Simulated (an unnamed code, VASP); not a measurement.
# K2Be2Pt in VASP and in the unnamed code

```xyz
5
Lattice="5.2713 0.0000 0.0000 -2.6357 4.5651 0.0000 0.0000 0.0000 6.6885" Properties=species:S:1:pos:R:3 pbc="T T T"
K     0.0000    3.0434    3.3442
K     2.6357    1.5217    3.3442
Be    0.0000    3.0434    0.0000
Be    2.6357    1.5217    0.0000
Pt    0.0000    0.0000    3.3442
```

Alike in both runs: functional PBE; k mesh 12 × 12 × 6; occupations gaussian, width 0.1 eV; no spin polarisation.

The unnamed code relaxed the structure, and its values are those at the end. VASP's run is a single point on that final structure, the one shown.

```csv
,VASP,unnamed code
version,VASP 6.6.1,unnamed code
potentials or method,"VASP PAW PBE potentials, release 64 (K_sv, Be, Pt)","scalar-relativistic, plane waves, PAW"
plane-wave cutoff (eV),520,420
valence electrons in the cell,32,40
```

|  | VASP | unnamed code | unnamed code less VASP |
| --- | --- | --- | --- |
| gap on the k mesh at the Fermi level (eV) | none | none | - |
| pressure (GPa) | 0.0 | 0.0 | -0.05 |

A gap of «none» marks a metal or a gap that the smearing closes. VASP's potentials hold 32 valence electrons a cell and the unnamed code's 40, so a difference there can come from the potentials and not from the codes.

Spin-orbit coupling is off throughout.

Run times:

- unnamed code: 58 s of wall time on 1 thread of an Arm Neoverse V2, started by `dft run input.yaml --threads 1 --pin off --max-ram 2560MiB --backend cpu --events-out ev --progress --plain --runs-dir out`.

Each time is that of a single run on a shared host, so it is rough. The unnamed code's time covers its whole relaxation, of 4 steps. The unnamed code was a development build. These times show the scale of the cost.
